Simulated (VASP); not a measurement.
# NaOs (Fm-3m) in VASP: single point with r2SCAN

Aim: the single point of NaOs with r2SCAN.

Program: VASP 6.6.1. These are calculated values, not measurements. Logs are shortened: lines on timing, memory, paths and dates and some standing lists are left out, and cuts for length are marked.

### Step 1. The cell of the first run

Symmetry: Fm-3m, No. 225, cubic system. Conventional cell: a = 4.795 Å, b = 4.795 Å, c = 4.795 Å, α = 90.00°, β = 90.00°, γ = 90.00°. Within 3.2 Å of Os (site symmetry m-3m) lie 6 Na at 2.40 Å. Within 3.2 Å of Na (site symmetry m-3m) lie 6 Os at 2.40 Å.

### Step 2. Single point, r2SCAN

POSCAR reads:

```
NaOs
1.0
    0.0000000000      2.3972772300      2.3972772300
    2.3972772300      0.0000000000      2.3972772300
    2.3972772300      2.3972772300      0.0000000000
Os Na
1 1
Direct
    0.0000000000      0.0000000000      0.0000000000
    0.5000000000      0.5000000000      0.5000000000
```

INCAR.step1 reads:

```
PREC = Accurate ; ENCUT = 660
ISMEAR = 1 ; SIGMA = 0.2725
LREAL = False ; LASPH = True
NELM = 120 ; NBANDS = 14
GGA = PE ; ALGO = Normal
EDIFF = 1E-5 ; LWAVE = True
LCHARG = False ; GGA_COMPAT = False
```

INCAR.step2 reads:

```
PREC = Accurate ; ENCUT = 660
EDIFF = 1E-6 ; ISMEAR = 1
SIGMA = 0.2725 ; LREAL = False
LASPH = True ; NELM = 120
ALGO = Normal ; ISIF = 2
LWAVE = False ; LCHARG = False
METAGGA = R2SCAN ; LMIXTAU = True
NBANDS = 14 ; ISTART = 1
GGA_COMPAT = False
```

KPOINTS reads:

```
regular mesh
0
Gamma
  12 12 12
```

Potentials or basis: VASP PAW PBE potentials, release 64 (Os, Na_pv).

Started as:

```sh
$ cat potpaw_PBE.64/Os/POTCAR potpaw_PBE.64/Na_pv/POTCAR > POTCAR
$ cp INCAR.step1 INCAR
$ mpirun -np 1 vasp_std > vasp.out
$ cp INCAR.step2 INCAR
$ mpirun -np 1 vasp_std > vasp.out
```

OUTCAR:

```text
PREC = Accurate
   ENCUT = 660
   EDIFF = 1E-6
   ISMEAR = 1
   LREAL = False
   LASPH = True
   NELM = 120
   ISIF = 2
   METAGGA = R2SCAN
   ISTART = 1

 ion  position               nearest neighbor table
   1  0.000  0.000  0.000-   2 2.40   2 2.40   2 2.40   2 2.40   2 2.40   2 2.40
   2  0.500  0.500  0.500-   1 2.40   1 2.40   1 2.40   1 2.40   1 2.40   1 2.40

  LATTYP: Found a face centered cubic cell.
 ALAT       =     4.7945544600

  Lattice vectors:

 A1 = (   0.0000000000,   2.3972772300,   2.3972772300)
 A2 = (   2.3972772300,   0.0000000000,   2.3972772300)
 A3 = (   2.3972772300,   2.3972772300,   0.0000000000)

Analysis of symmetry for initial positions (statically):
=====================================================================
 Subroutine PRICEL returns:
 Original cell was already a primitive cell.

 Routine SETGRP: Setting up the symmetry group for a
 face centered cubic supercell.

 Subroutine GETGRP returns: Found 48 space group operations
 (whereof 48 operations were pure point group operations)
 out of a pool of 48 trial point group operations.

The static configuration has the point symmetry O_h .

Analysis of symmetry for dynamics (positions and initial velocities):
=====================================================================
 Subroutine PRICEL returns:
 Original cell was already a primitive cell.

 Routine SETGRP: Setting up the symmetry group for a
 face centered cubic supercell.

 Subroutine GETGRP returns: Found 48 space group operations
 (whereof 48 operations were pure point group operations)
 out of a pool of 48 trial point group operations.

The dynamic configuration has the point symmetry O_h .

 Subroutine INISYM returns: Found 48 space group operations
 (whereof 48 operations are pure point group operations),
 and found     1 'primitive' translations

----------------------------------------------------------------------------------------

                                     Primitive cell

  volume of cell :      27.5540

  direct lattice vectors                    reciprocal lattice vectors
     0.000000000  2.397277230  2.397277230    -0.208569953  0.208569953  0.208569953
     2.397277230  0.000000000  2.397277230     0.208569953 -0.208569953  0.208569953
     2.397277230  2.397277230  0.000000000     0.208569953  0.208569953 -0.208569953

  length of vectors
     3.390261971  3.390261971  3.390261971     0.361253756  0.361253756  0.361253756

  position of ions in fractional coordinates (direct lattice)
     0.000000000  0.000000000  0.000000000
     0.500000000  0.500000000  0.500000000

  ion indices of the primitive-cell ions
   primitive index   ion index
                 1           1
                 2           2

----------------------------------------------------------------------------------------

 KPOINTS: regular mesh

Automatic generation of k-mesh.
 Grid dimensions read from file:
 generate k-points for:   12   12   12

 Generating k-lattice:

  Cartesian coordinates                     Fractional coordinates (reciprocal lattice)
    -0.017380829  0.017380829  0.017380829     0.083333333  0.000000000  0.000000000
     0.017380829 -0.017380829  0.017380829     0.000000000  0.083333333  0.000000000
     0.017380829  0.017380829 -0.017380829     0.000000000  0.000000000  0.083333333

  Length of vectors
     0.030104480  0.030104480  0.030104480

  Shift w.r.t. Gamma in fractional coordinates (k-lattice)
     0.000000000  0.000000000  0.000000000

 Subroutine IBZKPT returns following result:
 ===========================================

 Found     72 irreducible k-points:

 Following reciprocal coordinates:
            Coordinates               Weight
  0.000000  0.000000  0.000000      1.000000
  0.083333  0.000000  0.000000      8.000000
  0.166667  0.000000  0.000000      8.000000
  0.250000  0.000000  0.000000      8.000000
  0.333333  0.000000  0.000000      8.000000
  0.416667  0.000000  0.000000      8.000000
[... 16 lines left out ...]
  0.500000  0.166667  0.000000     24.000000
 -0.416667  0.166667  0.000000     24.000000
 [... further k-points ...]
   k-points           NKPTS =     72   k-points in BZ     NKDIM =     72   number of bands    NBANDS=     14
   number of dos      NEDOS =    301   number of ions     NIONS =      2
   total plane-waves  NPLWV =  21952
   dimension x,y,z NGX =    28 NGY =   28 NGZ =   28
   dimension x,y,z NGXF=    56 NGYF=   56 NGZF=   56
   ions per type =               1   1
   NGX,Y,Z   is equivalent  to a cutoff of  13.73, 13.73, 13.73 a.u.
   NGXF,Y,Z  is equivalent  to a cutoff of  27.46, 27.46, 27.46 a.u.
 SYSTEM =  unknown system
   PREC   = accura    normal or accurate (medium, high low for compatibility)
   ISTART =      1    job   : 0-new  1-cont  2-samecut
   ICHARG =      0    charge: 1-file 2-atom 10-const
   ISPIN  =      1    spin polarized calculation?
   LNONCOLLINEAR =      F non collinear calculations
   LSORBIT =      F    spin-orbit coupling
   LASPH  =      T    aspherical Exc in radial PAW
   ENCUT  =  660.0 eV  48.51 Ry    6.96 a.u.   7.10  7.10  7.10*2*pi/ulx,y,z
   NELM   =    120;   NELMIN=  2; NELMDL=  0     # of ELM steps
   EDIFF  = 0.1E-05   stopping-criterion for ELM
   LREAL  =      F    real-space projection
   EDIFFG = 0.1E-04   stopping-criterion for IOM
   NSW    =      0    number of steps for IOM
   IBRION =     -1    ionic relax: 0-MD 1-quasi-New 2-CG
   NFREE  =      0    steps in history (QN), initial steepest desc. (CG)
   ISIF   =      2    stress and relaxation
   ISYM   =      2    0-nonsym 1-usesym 2-fastsym
   POTIM  = 0.5000    time-step for ionic-motion
   TEBEG  =    0.0;   TEEND  =   0.0 temperature during run
   PSTRESS=    0.0 pullay stress
   NELECT =      15.0000    total number of electrons
   NUPDOWN=      -1.0000    fix difference up-down
   EMIN   =  10.00;   EMAX   =-10.00  energy-range for DOS
   EFERMI =   0.00;   METHOD = LEGACY
   ISMEAR =     1;   SIGMA  =   0.27  broadening in eV -4-tet -1-fermi 0-gaus
   EFERMI_NEDOS =   21; number of points for ismear=-14 and -15
   IALGO  =     38    algorithm
   IMIX   =      4    mixing-type and parameters
     AMIX     =   0.40;   BMIX     =  1.00
     AMIX_MAG =   1.60;   BMIX_MAG =  1.00
  volume/ion in A,a.u.               =      13.78        92.97
  Fermi-wavevector in a.u.,A,eV,Ry     =   1.336730  2.526053 24.311527  1.786847
  Thomas-Fermi vector in A             =   2.465334
   LORBIT       =      0    0 simple, 1 ext, 2 COOP (PROOUT), +10 PAW based schemes
   METAGGA = R2SCAN    functional components
   LHFCALC =     F    Hartree Fock is set to
   AEXX    =    0.0000 exact exchange contribution
   IVDW    =     0    specifies the selected vdW correction
   LEPSILON=     F    determine dielectric tensor
   LRPA    =     F    only Hartree local field effects (RPA)
 non-spin polarized calculation
 Methfessel and Paxton  Order N= 1 SIGMA  =   0.27
  energy-cutoff  :      660.00
  volume of cell :       27.55
 maximum number of plane-waves:      1074
   NGX = 15   NGY = 15   NGZ = 15

 number of electron      14.9999992 magnetization

 Free energy of the ion-electron system (eV)
  ---------------------------------------------------
  ext. energy  EPLUGINS =         0.00000000
  ---------------------------------------------------
  free energy    TOTEN  =       -49.94555605 eV

  energy without entropy =      -49.94383850  energy(sigma->0) =      -49.94498353

 E-fermi :   5.3844     XC(G=0): -13.0924

 val. band max:        5.3675279960   @ k =  -0.3333   0.1667   0.0000
 cond. band min:       5.4424671802   @ k =  -0.3333   0.2500   0.0000
 fundamental gap:      0.0749391842
 Fermi energy:         5.3844109055

 k-point     1 :       0.0000    0.0000    0.0000
  band No.  band energies     occupation
      1     -18.2825      2.00000
      2     -18.2825      2.00000
      3     -18.2825      2.00000
      4      -1.6234      2.00000
      5       3.5890      2.00000
      6       3.5890      2.00000
      7       3.5890      2.00000
      8       4.3380      2.00000
      9       4.3380      2.00000
     10      16.9506      0.00000
     11      21.8201      0.00000
     12      21.8201      0.00000
     13      21.8201      0.00000
     14      24.8996      0.00000

 k-point     2 :       0.0833    0.0000    0.0000
  band No.  band energies     occupation
      1     -18.2958      2.00000
      2     -18.2877      2.00000
      3     -18.2877      2.00000
      4      -1.4317      2.00000
      5       3.5230      2.00000
      6       3.6665      2.00000
      7       3.6665      2.00000
      8       4.3648      2.00000
      9       4.3649      2.00000
     10      17.1451      0.00000
     11      20.7404      0.00000
     12      21.6610      0.00000
     13      21.6610      0.00000
     14      24.3614      0.00000

 k-point     3 :       0.1667    0.0000    0.0000
  band No.  band energies     occupation
      1     -18.3319      2.00000
      2     -18.3020      2.00000
      3     -18.3020      2.00000
      4      -0.8835      2.00000
      5       3.3834      2.00000
      6       3.8334      2.00000
      7       3.8334      2.00000
      8       4.4994      2.00004
      9       4.4994      2.00004
     10      16.9528      0.00000
     11      19.1475      0.00000
     12      20.8923      0.00000
     13      20.8923      0.00000
     14      23.6657      0.00000
[... 324 lines left out ...]
 k-point    23 :       0.5000    0.1667    0.0000
  band No.  band energies     occupation
      1     -18.4415      2.00000
      2     -18.3610      2.00000
      3     -18.3503      2.00000
      4       1.6774      2.00000
      5       3.6976      2.00000
      6       3.8867      2.00000
      7       4.3187      2.00000
      8       5.9859     -0.00774
      9       7.1490     -0.00000
     10       8.9593     -0.00000
     11      15.2801      0.00000
     12      16.0060      0.00000
     13      20.2267      0.00000
     14      24.7311      0.00000

 k-point    24 :      -0.4167    0.1667    0.0000
  band No.  band energies     occupation
      1     -18.4471      2.00000
      2     -18.3587      2.00000
      3     -18.3572      2.00000
      4       1.7165      2.00000
      5       3.6729      2.00000
      6       4.1599      2.00000
      7       4.3230      2.00000
      8       5.8178     -0.04701
      9       7.4648     -0.00000
     10       8.5985     -0.00000
     11      14.6144      0.00000
     12      16.5100      0.00000
     13      20.3132      0.00000
     14      24.6253      0.00000

 [... further k-points ...]

------------------------ aborting loop because EDIFF is reached ----------------------------------------

  FORCE on cell =-STRESS in cart. coord.  units (eV):
  Direction    XX          YY          ZZ          XY          YZ          ZX
  --------------------------------------------------------------------------------------
  -------------------------------------------------------------------------------------
  Total        6.2114815      6.2114815      6.2114815      0.0000000      0.0000000      0.0000000
  in kB      361.1777603    361.1777603    361.1777603      0.0000000      0.0000000      0.0000000
  external PRESSURE =     361.1777603 kB  Pullay stress =       0.0000000 kB

 VOLUME and BASIS-vectors are now :
 -----------------------------------------------------------------------------
  energy-cutoff  :      660.00
  volume of cell :       27.55
      direct lattice vectors                 reciprocal lattice vectors
     0.000000000  2.397277230  2.397277230    -0.208569953  0.208569953  0.208569953
     2.397277230  0.000000000  2.397277230     0.208569953 -0.208569953  0.208569953
     2.397277230  2.397277230  0.000000000     0.208569953  0.208569953 -0.208569953

 POSITION                                       TOTAL-FORCE (eV/Angst)
 -----------------------------------------------------------------------------------
      0.00000      0.00000      0.00000        -0.000000     -0.000000     -0.000000
      2.39728      2.39728      2.39728         0.000000      0.000000      0.000000
 -----------------------------------------------------------------------------------
    total drift:                                0.000000      0.000000      0.000000

  FREE ENERGIE OF THE ION-ELECTRON SYSTEM (eV)
  ---------------------------------------------------
  free  energy   TOTEN  =       -49.9455560457 eV

  energy  without entropy=      -49.9438384958  energy(sigma->0) =      -49.94498353
```

Wall time 1.8 min (1 thread of Intel Xeon (Emerald Rapids), shared host); peak memory 0.2 GiB.

Results:

| Quantity | Value |
| --- | --- |
| Free energy | -49.9456 eV |
| Pressure | 36.1 GPa |
| Band gap on the k mesh | zero (an odd number of electrons rules out a gap without spin polarisation) |

Caveat: the cell stands under pressure; the PAW data sets were made with another functional, which shifts forces and pressure a little; spin-orbit coupling is left out, which moves the levels of the heavy elements.

The gap in the log of VASP goes by the Fermi energy; the results here count the filled bands.